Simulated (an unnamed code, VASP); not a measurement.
**Two plane-wave programs on GdB**

Contents of INCAR:

```
SYSTEM = GdB
ALGO = Normal
EDIFF = 1E-6
ENCUT = 520
GGA = PE
ISIF = 2
ISMEAR = 0
ISPIN = 2
LASPH = .True.
LCHARG = .True.
LDAU = .True.
LDAUJ = 0 0
LDAUL = 3 -1
LDAUPRINT = 1
LDAUTYPE = 2
LDAUU = 6 0
LELF = .True.
LMAXMIX = 6
LORBIT = 11
LREAL = .False.
LVHAR = .True.
LWAVE = .False.
MAGMOM = 7.86 0.41
NBANDS = 22
NELM = 150
PREC = Accurate
SIGMA = 0.05
```

KPOINTS

```
k-points
0
Gamma
  10 10 10
  0 0 0
```

Contents of POSCAR:

```
GdB
1.0
    0.0000000000      2.7100395359      2.7100395359
    2.7100395359      0.0000000000      2.7100395359
    2.7100395359      2.7100395359      0.0000000000
Gd B
1 1
Direct
    0.5000000000      0.5000000000      0.5000000000
    0.0000000000      0.0000000000      0.0000000000
```

Input for the unnamed code:

```yaml
crystal:
  lattice:
    - [0.0, 2.7100395359, 2.7100395359]
    - [2.7100395359, 0.0, 2.7100395359]
    - [2.7100395359, 2.7100395359, 0.0]
  atoms:
    - { symbol: Gd, position: [0.5, 0.5, 0.5], spin: 7.86 }
    - { symbol: B, position: [0.0, 0.0, 0.0] }
basis:
  ecutwfc: 420
  ecutrho_ratio: 4
kpoints:
  mp_grid: { grid: [10, 10, 10] }
hamiltonian:
  xc: pbe
  hubbard:
    sites:
      - { species: Gd, l: f, u_eff: 6.0, starting_ns: start.occupation_matrices }
    ns_hold: { iters: 6 }
scf:
  occupations: { method: gaussian, width: 0.05 }
  lower_state_search: "off"
output:
  forces: true
  stress: true
  eigenvalues: true
  populations: true
  hubbard: { sites: [{ species: Gd, l: f }] }
magnetization:
  spin_polarized: true
```

Alike in both runs: task single point; functional PBE; k mesh 10 × 10 × 10; occupations gaussian, width 0.05 eV; collinear spin; Hubbard terms Gd f U = 6.0 eV.

|  | VASP | unnamed code |
| --- | --- | --- |
| version | VASP 6.6.1 | unnamed code |
| potentials or method | VASP PAW PBE potentials, release 64 (Gd, B) | scalar-relativistic, plane waves, PAW |
| plane-wave cutoff (eV) | 520 | 420 |
| valence electrons in the cell | 21 | 21 |

```tsv
	VASP	unnamed code	unnamed code less VASP
gap on the k mesh at the Fermi level (eV)	none	none	-
pressure (GPa)	0.3	0.0	-0.26
net moment per atom (μB)	4.02	4.02	-0.004
size of the moment on the site where the two differ most (μB)	0.22	0.37	+0.155
```

Site moments also hang on the region over which each program counts them. The programs project onto different local orbitals, so the same U acts differently, and such runs can settle in different states. A gap of «none» marks a metal or a gap that the smearing closes. The unnamed code's warnings: filled band counts differ across k points.

Spin-orbit coupling is off throughout.

Cost of the runs:

|  | unnamed code | VASP |
| --- | --- | --- |
| wall time | 4.3 s | not given |
| run on | 2 threads | 1 core |
| processor | Arm Neoverse V2 | AMD EPYC 9R45 (Zen 5) |
| launch command | `dft run input.yaml --threads 2 --pin off --max-ram 2662MiB --backend cpu --events-out ev --progress --plain --runs-dir out` | `mpirun -np 1 vasp_std > vasp.out` |

Each time is that of a single run on a host shared with other jobs, which can slow it. A run may also have computed things that aren't shown. The unnamed code was a development build. These times show the scale of the cost.
